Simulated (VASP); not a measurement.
# PbSeO in VASP: a series of runs

PbSeO is run at these levels: PBE, r2SCAN; tasks: single point.

Program: VASP 6.6.1. These are calculated values, not measurements. Logs are shortened: lines on timing, memory, paths and dates and some standing lists are left out, and cuts for length are marked.

### 1 The cell of the first run

The cell holds a slab with vacuum, 3 atoms: a = 3.408 Å, b = 3.408 Å, c = 29.983 Å, α = 90.00°, β = 90.00°, γ = 120.00°.

### 2 Single point, PBE

The input, INCAR:

```
PREC     = Accurate       # precision mode
ENCUT    = 520            # plane-wave cutoff, eV
EDIFF    = 1E-6           # SCF threshold, eV
ISMEAR   = -1             # smearing method
SIGMA    = 0.02           # smearing width, eV
LREAL    = F              # projectors in reciprocal space
LASPH    = T              # aspherical terms in the spheres
NELM     = 100            # most SCF steps
ALGO     = Normal         # electronic algorithm
ISIF     = 2              # what is computed and relaxed
LWAVE    = F              # write WAVECAR
LCHARG   = F              # write CHGCAR
LDIPOL   = T            
IDIPOL   = 3            
DIPOL    = 0.5 0.5 0.300
GGA      = PE             # functional
NBANDS   = 20             # bands
```

The input, KPOINTS:

```
regular mesh
0
Gamma
  12 12 1
```

The input, POSCAR:

```
PbSeO
1.0
    3.4078440319      0.0000000000      0.0000000000
   -1.7039220160      2.9512795038      0.0000000000
    0.0000000000      0.0000000000     29.9832860416
Pb O Se
1 1 1
Direct
    0.3333333333      0.6666666667      0.3204044629
    0.6666666667      0.3333333333      0.3565037536
    0.6666666667      0.3333333333      0.2235934817
```

Potentials or basis: VASP PAW PBE potentials, release 64 (Pb_d, O, Se).

Run with:

```sh
cat potpaw_PBE.64/Pb_d/POTCAR potpaw_PBE.64/O/POTCAR potpaw_PBE.64/Se/POTCAR > POTCAR
mpirun -np 1 vasp_std > vasp.out
```

OUTCAR:

```text
PREC = Accurate
   ENCUT = 520
   EDIFF = 1E-6
   ISMEAR = -1
   LREAL = F
   LASPH = T
   NELM = 100
   ISIF = 2
   GGA = PE

 ion  position               nearest neighbor table
   1  0.333  0.667  0.320-   2 2.25   2 2.25   2 2.25
   2  0.667  0.333  0.357-   1 2.25   1 2.25   1 2.25
   3  0.667  0.333  0.224-

  LATTYP: Found a hexagonal cell.
 ALAT       =     3.4078440319
 C/A-ratio  =     8.7983152283

  Lattice vectors:

 A1 = (   3.4078440319,   0.0000000000,   0.0000000000)
 A2 = (  -1.7039220160,   2.9512795038,   0.0000000000)
 A3 = (   0.0000000000,   0.0000000000,  29.9832860416)

Analysis of symmetry for initial positions (statically):
=====================================================================
 Subroutine PRICEL returns:
 Original cell was already a primitive cell.

 Routine SETGRP: Setting up the symmetry group for a
 hexagonal supercell.

 Subroutine GETGRP returns: Found  6 space group operations
 (whereof  6 operations were pure point group operations)
 out of a pool of 24 trial point group operations.

The static configuration has the point symmetry C_3v.

Analysis of symmetry for dynamics (positions and initial velocities):
=====================================================================
 Subroutine PRICEL returns:
 Original cell was already a primitive cell.

 Routine SETGRP: Setting up the symmetry group for a
 hexagonal supercell.

 Subroutine GETGRP returns: Found  6 space group operations
 (whereof  6 operations were pure point group operations)
 out of a pool of 24 trial point group operations.

The dynamic configuration has the point symmetry C_3v.

 Subroutine INISYM returns: Found  6 space group operations
 (whereof  6 operations are pure point group operations),
 and found     1 'primitive' translations

----------------------------------------------------------------------------------------

                                     Primitive cell

  volume of cell :     301.5569

  direct lattice vectors                    reciprocal lattice vectors
     3.407844032  0.000000000  0.000000000     0.293440659  0.169418044  0.000000000
    -1.703922016  2.951279504  0.000000000     0.000000000  0.338836087  0.000000000
     0.000000000  0.000000000 29.983286042     0.000000000  0.000000000  0.033351915

  length of vectors
     3.407844032  3.407844032 29.983286042     0.338836087  0.338836087  0.033351915

  position of ions in fractional coordinates (direct lattice)
     0.333333333  0.666666667  0.320404463
     0.666666667  0.333333333  0.356503754
     0.666666667  0.333333333  0.223593482

  ion indices of the primitive-cell ions
   primitive index   ion index
                 1           1
                 2           2
                 3           3

----------------------------------------------------------------------------------------

 KPOINTS: regular mesh

Automatic generation of k-mesh.
 Grid dimensions read from file:
 generate k-points for:   12   12    1

 Generating k-lattice:

  Cartesian coordinates                     Fractional coordinates (reciprocal lattice)
     0.024453388  0.014118170  0.000000000     0.083333333  0.000000000  0.000000000
     0.000000000  0.028236341  0.000000000     0.000000000  0.083333333  0.000000000
     0.000000000  0.000000000  0.033351915     0.000000000  0.000000000  1.000000000

  Length of vectors
     0.028236341  0.028236341  0.033351915

  Shift w.r.t. Gamma in fractional coordinates (k-lattice)
     0.000000000  0.000000000  0.000000000

 Subroutine IBZKPT returns following result:
 ===========================================

 Found     19 irreducible k-points:

 Following reciprocal coordinates:
            Coordinates               Weight
  0.000000  0.000000  0.000000      1.000000
  0.083333  0.000000  0.000000      6.000000
  0.166667  0.000000  0.000000      6.000000
  0.250000  0.000000  0.000000      6.000000
  0.333333  0.000000  0.000000      6.000000
  0.416667  0.000000  0.000000      6.000000
[... 11 lines left out ...]
  0.333333  0.250000  0.000000     12.000000
  0.333333  0.333333  0.000000      2.000000
   k-points           NKPTS =     19   k-points in BZ     NKDIM =     19   number of bands    NBANDS=     20
   number of dos      NEDOS =    301   number of ions     NIONS =      3
   total plane-waves  NPLWV = 175616
   dimension x,y,z NGX =    28 NGY =   28 NGZ =  224
   dimension x,y,z NGXF=    56 NGYF=   56 NGZF=  448
   ions per type =               1   1   1
   NGX,Y,Z   is equivalent  to a cutoff of  13.66, 13.66, 12.42 a.u.
   NGXF,Y,Z  is equivalent  to a cutoff of  27.32, 27.32, 24.84 a.u.
 SYSTEM =  unknown system
   PREC   = accura    normal or accurate (medium, high low for compatibility)
   ISTART =      0    job   : 0-new  1-cont  2-samecut
   ICHARG =      2    charge: 1-file 2-atom 10-const
   ISPIN  =      1    spin polarized calculation?
   LNONCOLLINEAR =      F non collinear calculations
   LSORBIT =      F    spin-orbit coupling
   LASPH  =      T    aspherical Exc in radial PAW
   ENCUT  =  520.0 eV  38.22 Ry    6.18 a.u.   6.34  6.34 55.75*2*pi/ulx,y,z
   NELM   =    100;   NELMIN=  2; NELMDL= -5     # of ELM steps
   EDIFF  = 0.1E-05   stopping-criterion for ELM
   LREAL  =      F    real-space projection
   EDIFFG = 0.1E-04   stopping-criterion for IOM
   NSW    =      0    number of steps for IOM
   IBRION =     -1    ionic relax: 0-MD 1-quasi-New 2-CG
   NFREE  =      0    steps in history (QN), initial steepest desc. (CG)
   ISIF   =      2    stress and relaxation
   ISYM   =      2    0-nonsym 1-usesym 2-fastsym
   POTIM  = 0.5000    time-step for ionic-motion
   TEBEG  =    0.0;   TEEND  =   0.0 temperature during run
   PSTRESS=    0.0 pullay stress
   NELECT =      26.0000    total number of electrons
   NUPDOWN=      -1.0000    fix difference up-down
   EMIN   =  10.00;   EMAX   =-10.00  energy-range for DOS
   EFERMI =   0.00;   METHOD = LEGACY
   ISMEAR =    -1;   SIGMA  =   0.02  broadening in eV -4-tet -1-fermi 0-gaus
   EFERMI_NEDOS =   21; number of points for ismear=-14 and -15
   IALGO  =     38    algorithm
   IMIX   =      4    mixing-type and parameters
     AMIX     =   0.40;   BMIX     =  1.00
     AMIX_MAG =   1.60;   BMIX_MAG =  1.00
  volume/ion in A,a.u.               =     100.52       678.34
  Fermi-wavevector in a.u.,A,eV,Ry     =   0.723230  1.366706  7.116678  0.523061
  Thomas-Fermi vector in A             =   1.813393
   LORBIT       =      0    0 simple, 1 ext, 2 COOP (PROOUT), +10 PAW based schemes
   GGA     = PE    functional components
   LHFCALC =     F    Hartree Fock is set to
   AEXX    =    0.0000 exact exchange contribution
   IVDW    =     0    specifies the selected vdW correction
   LEPSILON=     F    determine dielectric tensor
   LRPA    =     F    only Hartree local field effects (RPA)
 non-spin polarized calculation
  energy-cutoff  :      520.00
  volume of cell :      301.56
 maximum number of plane-waves:      8155
 NGX is ok and might be reduce to    28
   NGX = 13   NGY = 13   NGZ =111

 dipolmoment           0.000000      0.000000     -0.057250 electrons x Angstroem

 number of electron      26.0000000 magnetization

 dipolmoment           0.000000      0.000000      0.044097 electrons x Angstroem

 Free energy of the ion-electron system (eV)
  ---------------------------------------------------
  ext. energy  EPLUGINS =         0.00000000
  ---------------------------------------------------
  free energy    TOTEN  =       -12.25548575 eV

  energy without entropy =      -12.24612069  energy(sigma->0) =      -12.25080322

 E-fermi :  -4.3745     XC(G=0):  -2.5086

 val. band max:       -4.4092269376   @ k =   0.2500   0.0000   0.0000
 cond. band min:      -4.3731287439   @ k =   0.1667   0.1667   0.0000
 fundamental gap:      0.0360981936
 Fermi energy:        -4.3745164894

 k-point     1 :       0.0000    0.0000    0.0000
  band No.  band energies     occupation
      1     -22.3459      2.00000
      2     -20.5271      2.00000
      3     -20.5271      2.00000
      4     -20.2896      2.00000
      5     -20.2270      2.00000
      6     -20.2270      2.00000
[... 12 lines left out ...]
     19       2.8313      0.00000
     20       3.1560      0.00000

 k-point     2 :       0.0833    0.0000    0.0000
  band No.  band energies     occupation
      1     -22.3518      2.00000
      2     -20.5140      2.00000
      3     -20.5050      2.00000
      4     -20.3078      2.00000
      5     -20.2301      2.00000
      6     -20.1658      2.00000
[... 12 lines left out ...]
     19       2.9457      0.00000
     20       3.2232      0.00000

 k-point     3 :       0.1667    0.0000    0.0000
  band No.  band energies     occupation
      1     -22.3736      2.00000
      2     -20.4752      2.00000
      3     -20.4449      2.00000
      4     -20.3259      2.00000
      5     -20.2375      2.00000
      6     -20.0193      2.00000
[... 12 lines left out ...]
     19       2.8467      0.00000
     20       3.2842      0.00000

 k-point     4 :       0.2500    0.0000    0.0000
  band No.  band energies     occupation
      1     -22.4135      2.00000
      2     -20.4520      2.00000
      3     -20.3679      2.00000
      4     -20.3050      2.00000
      5     -20.2407      2.00000
      6     -19.8035      2.00000
[... 12 lines left out ...]
     19       3.3614      0.00000
     20       3.6375      0.00000

 k-point     5 :       0.3333    0.0000    0.0000
  band No.  band energies     occupation
      1     -22.4614      2.00000
      2     -20.4695      2.00000
      3     -20.3185      2.00000
      4     -20.2448      2.00000
      5     -20.2141      2.00000
      6     -19.5492      2.00000
[... 12 lines left out ...]
     19       3.6025      0.00000
     20       3.9645      0.00000

 k-point     6 :       0.4167    0.0000    0.0000
  band No.  band energies     occupation
      1     -22.4997      2.00000
      2     -20.4913      2.00000
      3     -20.3109      2.00000
      4     -20.1960      2.00000
      5     -20.1646      2.00000
      6     -19.3328      2.00000
[... 12 lines left out ...]
     19       3.5461      0.00000
     20       4.7152      0.00000

 k-point     7 :       0.5000    0.0000    0.0000
  band No.  band energies     occupation
      1     -22.5142      2.00000
      2     -20.5000      2.00000
      3     -20.3115      2.00000
      4     -20.1784      2.00000
      5     -20.1429      2.00000
      6     -19.2464      2.00000
[... 12 lines left out ...]
     19       3.7915      0.00000
     20       4.9515      0.00000
[... 162 lines left out ...]
 k-point    15 :       0.3333    0.1667    0.0000
  band No.  band energies     occupation
      1     -22.4963      2.00000
      2     -20.4362      2.00000
      3     -20.3586      2.00000
      4     -20.2503      2.00000
      5     -20.1662      2.00000
      6     -19.1949      2.00000
[... 12 lines left out ...]
     19       4.7901      0.00000
     20       5.0934      0.00000

 k-point    16 :       0.4167    0.1667    0.0000
  band No.  band energies     occupation
      1     -22.5069      2.00000
      2     -20.4411      2.00000
      3     -20.3610      2.00000
      4     -20.2093      2.00000
      5     -20.1819      2.00000
      6     -19.1129      2.00000
[... 12 lines left out ...]
     19       4.9470      0.00000
     20       5.5432      0.00000

 k-point    17 :       0.2500    0.2500    0.0000
  band No.  band energies     occupation
      1     -22.4902      2.00000
      2     -20.3945      2.00000
      3     -20.3765      2.00000
      4     -20.2982      2.00000
      5     -20.1667      2.00000
      6     -19.1792      2.00000
[... 12 lines left out ...]
     19       4.8606      0.00000
     20       5.0929      0.00000

 k-point    18 :       0.3333    0.2500    0.0000
  band No.  band energies     occupation
      1     -22.5026      2.00000
      2     -20.3924      2.00000
      3     -20.3743      2.00000
      4     -20.2712      2.00000
      5     -20.1863      2.00000
      6     -19.0394      2.00000
[... 12 lines left out ...]
     19       5.0911      0.00000
     20       5.8503      0.00000

 k-point    19 :       0.3333    0.3333    0.0000
  band No.  band energies     occupation
      1     -22.5041      2.00000
      2     -20.4003      2.00000
      3     -20.3191      2.00000
      4     -20.3107      2.00000
      5     -20.2007      2.00000
      6     -18.9804      2.00000
[... 12 lines left out ...]
     19       5.1766      0.00000
     20       6.1660      0.00000

------------------------ aborting loop because EDIFF is reached ----------------------------------------

 vacuum level on the upper side and lower side of the slab       (xc-potential included)         0.272        -0.507

  FORCE on cell =-STRESS in cart. coord.  units (eV):
  Direction    XX          YY          ZZ          XY          YZ          ZX
  --------------------------------------------------------------------------------------
  -------------------------------------------------------------------------------------
  Total        0.0278280      0.0278280      0.0022292     -0.0000000      0.0000000      0.0000000
  in kB        0.1478506      0.1478506      0.0118439     -0.0000000      0.0000000      0.0000000
  external PRESSURE =       0.1025150 kB  Pullay stress =       0.0000000 kB

 VOLUME and BASIS-vectors are now :
 -----------------------------------------------------------------------------
  energy-cutoff  :      520.00
  volume of cell :      301.56
      direct lattice vectors                 reciprocal lattice vectors
     3.407844032  0.000000000  0.000000000     0.293440659  0.169418044  0.000000000
    -1.703922016  2.951279504  0.000000000     0.000000000  0.338836087  0.000000000
     0.000000000  0.000000000 29.983286042     0.000000000  0.000000000  0.033351915

 POSITION                                       TOTAL-FORCE (eV/Angst)
 -----------------------------------------------------------------------------------
     -0.00000      1.96752      9.60678        -0.000000      0.000000     -0.029108
      1.70392      0.98376     10.68915         0.000000     -0.000000      0.030602
      1.70392      0.98376      6.70407         0.000000      0.000000     -0.001494
 -----------------------------------------------------------------------------------
    total drift:                               -0.000000      0.000000     -0.000881

  FREE ENERGIE OF THE ION-ELECTRON SYSTEM (eV)
  ---------------------------------------------------
  free  energy   TOTEN  =       -12.2554857488 eV

  energy  without entropy=      -12.2461206945  energy(sigma->0) =      -12.25080322

 vacuum level on the upper side and lower side of the slab         2.533         1.751
```

Run time: 97 s. Hardware: 1 thread of Intel Xeon 6975P-C (Granite Rapids), shared host; peak memory 0.49 GiB.

What came out:

- Free energy: -12.2555 eV
- Largest force: 0.031 eV/Å
- Band gap on the k mesh: zero (band 13 reaches -2.82 eV, above the bottom of band 14 at -4.74 eV)

Forces on the atoms (eV/Å):
```
Pb   0.000  0.000 -0.029
O    0.000  0.000  0.031
Se   0.000  0.000 -0.001
```

Caveat: spin-orbit coupling is left out, which moves the levels of the heavy elements.

(Part 1 of 2 ends here.)
